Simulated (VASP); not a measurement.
Runs of VASP 6.6.1 on AlCo. The structure is that of space group Pm-3m (No. 221), or close to it. The cells are those of the table. 

```tsv
cell	further INCAR settings	gap on the mesh (eV)	pressure (GPa)
a = 2.923, b = 2.852, c = 2.852 Å, 2 atoms	ALGO = Fast; EDIFF = 1e-06; NBANDS = 13	none	-4.4
a = 2.781, b = 2.852, c = 2.852 Å, 2 atoms	ALGO = Fast; EDIFF = 1e-06; NBANDS = 13	none	4.6
a = 3.066, b = 2.852, c = 2.852 Å, 2 atoms	ALGO = Fast; EDIFF = 1e-06; NBANDS = 13	none	(a)
a = 2.994, b = 2.852, c = 2.852 Å, 2 atoms	ALGO = Fast; EDIFF = 1e-07; NBANDS = 13	none	-7.7
a = 2.709, b = 2.852, c = 2.852 Å, 2 atoms	ALGO = Fast; EDIFF = 1e-06; NBANDS = 13	none	10.3
a = 2.638, b = 2.852, c = 2.852 Å, 2 atoms	ALGO = Fast; EDIFF = 1e-07; NBANDS = 13	none	(b)
```

Alike in all rows: task single point; level PBE; potentials or basis VASP PAW PBE potentials, release 64 (Al, Co); no spin polarisation; k mesh 22 × 22 × 22; cutoff (eV) 520; smearing gaussian 0.15 eV.

Estimate the missing entries.

(a) -10.7; (b) 17.4.

Caveats: the run has no spin polarisation; the cell stands under tension (at least some runs); the stress differs along the axes, from 3 to 8 GPa (at least some runs); the stress differs along the axes, from -15 to -9 GPa (at least some runs); the stress differs along the axes, from 6 to 18 GPa (at least some runs); the stress differs along the axes, from 11 to 31 GPa (at least some runs).

A gap of «none» marks levels without a gap at the run's occupations.

Time and hardware: 6 timed runs behind this (PBE single point; inputs of 2 atoms) took 2.8 to 3.4 min of wall time each (median 3.1 min), on one MPI rank of AMD EPYC 9R45 (Zen 5). Launch command: `mpirun -np 1 vasp_std > vasp.out`. The hosts were shared, so the times are rough.
